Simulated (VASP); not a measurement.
# Si (I-42m) in VASP: single point with LDA

Aim: the single point of Si with LDA.

All numbers are computed with VASP 6.6.1; they aren't measurements. Logs are shortened: lines on timing, memory, paths and dates and some standing lists are left out, and cuts for length are marked.

**1. The cell of the first run**

Symmetry: I-42m, No. 121, tetragonal system. Conventional cell: a = 6.691 Å, b = 6.691 Å, c = 3.861 Å, α = 90.00°, β = 90.00°, γ = 90.00°. Within 3.1 Å of Si (site symmetry m) lie 4 Si at 2.36 to 2.43 Å. Si (site symmetry m) has 4 Si at 2.36 to 2.43 Å within 3.1 Å.

**2. Single point, LDA**

INCAR reads:

```
ALGO = Normal ; EDIFF = 1E-6
ENCUT = 500 ; GGA = CA
GGA_COMPAT = F ; ISIF = 2
ISMEAR = 0 ; LASPH = T
LCHARG = T ; LELF = T
LREAL = F ; LVHAR = T
LWAVE = F ; NBANDS = 26
NELM = 120 ; PREC = Accurate
SIGMA = 0.05
```

KPOINTS reads:

```
k-points
0
Gamma
  10 10 4
```

POSCAR reads:

```
Si
1.0
    0.0000000000      0.0000000000      3.8608359371
    3.3455832253     -3.3455832253     -1.9304179686
    6.6911664507      6.6911664507      0.0000000000
Si
8
Direct
   -0.0540815521      0.0000000000      0.1786105076
    0.4459184479      0.0000000000      0.6786105076
    0.4459184479      0.0000000000      0.3213894924
   -0.0540815521      0.0000000000      0.8213894924
    0.8754710445      0.6427789847      0.0000000000
    0.3754710445      0.6427789847      0.5000000000
    0.2326920598      0.3572210153      0.0000000000
    0.7326920598      0.3572210153      0.5000000000
```

Potentials or basis: VASP PAW LDA potentials, release 64 (Si).

The run is started by

```console
cat potpaw_LDA.64/Si/POTCAR > POTCAR
mpirun -np 1 vasp_std > vasp.out
```

OUTCAR:

```text
EDIFF = 1E-6
   ENCUT = 500
   GGA = CA
   ISIF = 2
   ISMEAR = 0
   LASPH = T
   LREAL = F
   NELM = 120
   PREC = Accurate

 ion  position               nearest neighbor table
   1  0.946  0.000  0.179-   3 2.36   3 2.36   7 2.43   5 2.43
   2  0.446  0.000  0.679-   4 2.36   4 2.36   8 2.43   6 2.43
   3  0.446  0.000  0.321-   1 2.36   1 2.36   8 2.43   6 2.43
   4  0.946  0.000  0.821-   2 2.36   2 2.36   7 2.43   5 2.43
   5  0.875  0.643  0.000-   7 2.36   7 2.36   1 2.43   4 2.43
   6  0.375  0.643  0.500-   8 2.36   8 2.36   2 2.43   3 2.43
   7  0.233  0.357  0.000-   5 2.36   5 2.36   4 2.43   1 2.43
   8  0.733  0.357  0.500-   6 2.36   6 2.36   3 2.43   2 2.43

  LATTYP: Found a base centered orthorhombic cell.
 ALAT       =     3.8608359371
 B/A-ratio  =     2.4509558284
 C/A-ratio  =     2.4509558284

  Lattice vectors:

 A1 = (  -3.3455832253,   3.3455832253,   1.9304179686)
 A2 = (   3.3455832253,  -3.3455832253,   1.9304179685)
 A3 = (   6.6911664507,   6.6911664507,   0.0000000000)

Analysis of symmetry for initial positions (statically):
=====================================================================
 Subroutine PRICEL returns following result:

  LATTYP: Found a body centered tetragonal cell.
 ALAT       =     6.6911664506
 C/A-ratio  =     0.5770049162

  Lattice vectors:

 A1 = (  -3.3455832253,   3.3455832253,  -1.9304179685)
 A2 = (   3.3455832253,  -3.3455832253,  -1.9304179686)
 A3 = (  -3.3455832254,  -3.3455832254,   1.9304179686)

   2 primitive cells build up your supercell.

 Routine SETGRP: Setting up the symmetry group for a
 base centered orthorhombic supercell.

 Subroutine GETGRP returns: Found  4 space group operations
 (whereof  4 operations were pure point group operations)
 out of a pool of  8 trial point group operations.

The static configuration has the point symmetry C_2v.

Analysis of symmetry for dynamics (positions and initial velocities):
=====================================================================
 Subroutine PRICEL returns following result:

  LATTYP: Found a body centered tetragonal cell.
 ALAT       =     6.6911664506
 C/A-ratio  =     0.5770049162

  Lattice vectors:

 A1 = (  -3.3455832253,   3.3455832253,  -1.9304179685)
 A2 = (   3.3455832253,  -3.3455832253,  -1.9304179686)
 A3 = (  -3.3455832254,  -3.3455832254,   1.9304179686)

   2 primitive cells build up your supercell.

 Routine SETGRP: Setting up the symmetry group for a
 base centered orthorhombic supercell.

 Subroutine GETGRP returns: Found  4 space group operations
 (whereof  4 operations were pure point group operations)
 out of a pool of  8 trial point group operations.

The dynamic configuration has the point symmetry C_2v.

 Subroutine INISYM returns: Found  4 space group operations
 (whereof  4 operations are pure point group operations),
 and found     2 'primitive' translations

----------------------------------------------------------------------------------------

                                     Primitive cell

  volume of cell :      86.4281

  direct lattice vectors                    reciprocal lattice vectors
    -3.345583225  3.345583225 -1.930417968    -0.149450773  0.000000000 -0.259011265
     3.345583225 -3.345583225 -1.930417969    -0.000000000 -0.149450773 -0.259011265
    -3.345583225 -3.345583225  1.930417969    -0.149450773 -0.149450773  0.000000000

  length of vectors
     5.110026200  5.110026200  5.110026200     0.299035732  0.299035732  0.211355310

  position of ions in fractional coordinates (direct lattice)
     0.875471045  0.875471045  0.642778985
     0.232692060  0.232692060  0.357221015
     0.124528955  0.767307940  0.000000000
     0.767307940  0.124528955  0.000000000

  ion indices of the primitive-cell ions
   primitive index   ion index
                 1           1
                 2           4
                 3           5
                 4           7

----------------------------------------------------------------------------------------

 KPOINTS: k-points

Automatic generation of k-mesh.
 Grid dimensions read from file:
 generate k-points for:   10   10    4

 Generating k-lattice:

  Cartesian coordinates                     Fractional coordinates (reciprocal lattice)
     0.007472539 -0.007472539  0.025901126     0.100000000 -0.000000000  0.000000000
     0.014945077 -0.014945077  0.000000000     0.000000000  0.100000000  0.000000000
     0.018681347  0.018681347  0.000000000     0.000000000  0.000000000  0.250000000

  Length of vectors
     0.027974024  0.021135531  0.026419414

  Shift w.r.t. Gamma in fractional coordinates (k-lattice)
     0.000000000  0.000000000  0.000000000

 Subroutine IBZKPT returns following result:
 ===========================================

 Found     93 irreducible k-points:

 Following reciprocal coordinates:
            Coordinates               Weight
  0.000000  0.000000  0.000000      1.000000
  0.100000  0.000000  0.000000      4.000000
  0.200000  0.000000  0.000000      4.000000
  0.300000  0.000000  0.000000      4.000000
  0.400000  0.000000  0.000000      4.000000
  0.500000  0.000000  0.000000      2.000000
[... 16 lines left out ...]
  0.000000  0.300000  0.000000      2.000000
  0.100000  0.300000  0.000000      4.000000
 [... further k-points ...]
   k-points           NKPTS =     93   k-points in BZ     NKDIM =     93   number of bands    NBANDS=     26
   number of dos      NEDOS =    301   number of ions     NIONS =      8
   total plane-waves  NPLWV =  78400
   dimension x,y,z NGX =    28 NGY =   40 NGZ =   70
   dimension x,y,z NGXF=    56 NGYF=   80 NGZF=  140
   ions per type =               8
   NGX,Y,Z   is equivalent  to a cutoff of  12.06, 13.01, 12.30 a.u.
   NGXF,Y,Z  is equivalent  to a cutoff of  24.11, 26.03, 24.60 a.u.
 SYSTEM =  unknown system
   PREC   = accura    normal or accurate (medium, high low for compatibility)
   ISTART =      0    job   : 0-new  1-cont  2-samecut
   ICHARG =      2    charge: 1-file 2-atom 10-const
   ISPIN  =      1    spin polarized calculation?
   LNONCOLLINEAR =      F non collinear calculations
   LSORBIT =      F    spin-orbit coupling
   LASPH  =      T    aspherical Exc in radial PAW
   ENCUT  =  500.0 eV  36.75 Ry    6.06 a.u.   7.04  9.32 17.25*2*pi/ulx,y,z
   NELM   =    120;   NELMIN=  2; NELMDL= -5     # of ELM steps
   EDIFF  = 0.1E-05   stopping-criterion for ELM
   LREAL  =      F    real-space projection
   EDIFFG = 0.1E-04   stopping-criterion for IOM
   NSW    =      0    number of steps for IOM
   IBRION =     -1    ionic relax: 0-MD 1-quasi-New 2-CG
   NFREE  =      0    steps in history (QN), initial steepest desc. (CG)
   ISIF   =      2    stress and relaxation
   ISYM   =      2    0-nonsym 1-usesym 2-fastsym
   POTIM  = 0.5000    time-step for ionic-motion
   TEBEG  =    0.0;   TEEND  =   0.0 temperature during run
   PSTRESS=    0.0 pullay stress
   NELECT =      32.0000    total number of electrons
   NUPDOWN=      -1.0000    fix difference up-down
   EMIN   =  10.00;   EMAX   =-10.00  energy-range for DOS
   EFERMI =   0.00;   METHOD = LEGACY
   ISMEAR =     0;   SIGMA  =   0.05  broadening in eV -4-tet -1-fermi 0-gaus
   EFERMI_NEDOS =   21; number of points for ismear=-14 and -15
   IALGO  =     38    algorithm
   IMIX   =      4    mixing-type and parameters
     AMIX     =   0.40;   BMIX     =  1.00
     AMIX_MAG =   1.60;   BMIX_MAG =  1.00
  volume/ion in A,a.u.               =      21.61       145.81
  Fermi-wavevector in a.u.,A,eV,Ry     =   0.933032  1.763175 11.844531  0.870548
  Thomas-Fermi vector in A             =   2.059691
   LORBIT       =      0    0 simple, 1 ext, 2 COOP (PROOUT), +10 PAW based schemes
   GGA     = CA    functional components
   LHFCALC =     F    Hartree Fock is set to
   AEXX    =    0.0000 exact exchange contribution
   IVDW    =     0    specifies the selected vdW correction
   LEPSILON=     F    determine dielectric tensor
   LRPA    =     F    only Hartree local field effects (RPA)
 non-spin polarized calculation
 Gauss-broadening in eV      SIGMA  =   0.05
  energy-cutoff  :      500.00
  volume of cell :      172.86
 maximum number of plane-waves:      4425
   NGX = 15   NGY = 19   NGZ = 35

 number of electron      32.0000001 magnetization

 Free energy of the ion-electron system (eV)
  ---------------------------------------------------
  ext. energy  EPLUGINS =         0.00000000
  ---------------------------------------------------
  free energy    TOTEN  =       -46.27703112 eV

  energy without entropy =      -46.27651406  energy(sigma->0) =      -46.27677259

 E-fermi :   5.3101     XC(G=0):  -9.2739

 val. band max:        5.3078726560   @ k =   0.5000   0.2000   0.0000
 cond. band min:       5.3638173057   @ k =  -0.3000   0.1000   0.0000
 fundamental gap:      0.0559446496
 Fermi energy:         5.3100807315

 k-point     1 :       0.0000    0.0000    0.0000
  band No.  band energies     occupation
      1      -6.6680      2.00000
      2      -5.6615      2.00000
      3      -4.7940      2.00000
      4      -2.5849      2.00000
      5      -0.2209      2.00000
      6      -0.2208      2.00000
[... 18 lines left out ...]
     25       8.2876      0.00000
     26       9.0935      0.00000

 k-point     2 :       0.1000    0.0000    0.0000
  band No.  band energies     occupation
      1      -6.5707      2.00000
      2      -5.5724      2.00000
      3      -4.6979      2.00000
      4      -2.5499      2.00000
      5      -0.4051      2.00000
      6      -0.2257      2.00000
[... 18 lines left out ...]
     25       8.5468      0.00000
[... 608 lines left out ...]
     25       9.1838      0.00000
     26       9.5752      0.00000

 k-point    24 :       0.1000    0.3000    0.0000
  band No.  band energies     occupation
      1      -5.9566      2.00000
      2      -4.9016      2.00000
      3      -4.5039      2.00000
      4      -4.1442      2.00000
      5      -3.0049      2.00000
      6      -0.0901      2.00000
[... 18 lines left out ...]
     25       9.2309      0.00000
     26       9.6033      0.00000

 [... further k-points ...]

------------------------ aborting loop because EDIFF is reached ----------------------------------------

  FORCE on cell =-STRESS in cart. coord.  units (eV):
  Direction    XX          YY          ZZ          XY          YZ          ZX
  --------------------------------------------------------------------------------------
  -------------------------------------------------------------------------------------
  Total       -4.8141167     -4.8141167     -4.3396915     -0.0136480     -0.0000000      0.0000000
  in kB      -44.6212959    -44.6212959    -40.2239233     -0.1265008     -0.0000000      0.0000000
  external PRESSURE =     -43.1555051 kB  Pullay stress =       0.0000000 kB

 VOLUME and BASIS-vectors are now :
 -----------------------------------------------------------------------------
  energy-cutoff  :      500.00
  volume of cell :      172.86
      direct lattice vectors                 reciprocal lattice vectors
     0.000000000  0.000000000  3.860835937     0.074725387 -0.074725387  0.259011265
     3.345583225 -3.345583225 -1.930417969     0.149450773 -0.149450773  0.000000000
     6.691166451  6.691166451  0.000000000     0.074725387  0.074725387  0.000000000

 POSITION                                       TOTAL-FORCE (eV/Angst)
 -----------------------------------------------------------------------------------
      1.19511      1.19511      3.65204        -0.224004     -0.224004      0.540325
      4.54070      4.54070      1.72162        -0.224004     -0.224004      0.540325
      2.15047      2.15047      1.72162         0.224004      0.224004      0.540325
      5.49605      5.49605      3.65204         0.224004      0.224004      0.540325
      2.15047     -2.15047      2.13922         0.222428     -0.222428     -0.540325
      5.49605      1.19511      0.20880         0.222428     -0.222428     -0.540325
      1.19511     -1.19511      0.20880        -0.222428      0.222428     -0.540325
      4.54070      2.15047      2.13922        -0.222428      0.222428     -0.540325
 -----------------------------------------------------------------------------------
    total drift:                               -0.000002      0.000002     -0.000012

  FREE ENERGIE OF THE ION-ELECTRON SYSTEM (eV)
  ---------------------------------------------------
  free  energy   TOTEN  =       -46.2770311211 eV

  energy  without entropy=      -46.2765140645  energy(sigma->0) =      -46.27677259
```

Run time: 8.8 min. Hardware: 1 thread of Oxide Virtual Turin-like, shared host; peak memory 0.35 GiB.

Results:

| Quantity | Value |
| --- | --- |
| Free energy | -46.2770 eV |
| Pressure | -4.3 GPa |
| Largest force | 0.626 eV/Å |
| Band gap on the k mesh | zero (bands 16 and 17 overlap by 0.06 eV) |

Forces in eV/Å, atoms in the order of the input:
```
Si  -0.224 -0.224  0.540
Si  -0.224 -0.224  0.540
Si   0.224  0.224  0.540
Si   0.224  0.224  0.540
Si   0.222 -0.222 -0.540
Si   0.222 -0.222 -0.540
Si  -0.222  0.222 -0.540
Si  -0.222  0.222 -0.540
```

Caveat: the cell stands under tension; semilocal functionals underestimate gaps, and a narrow one can read as zero.

The gap in the log of VASP goes by the Fermi energy; the results here count the filled bands.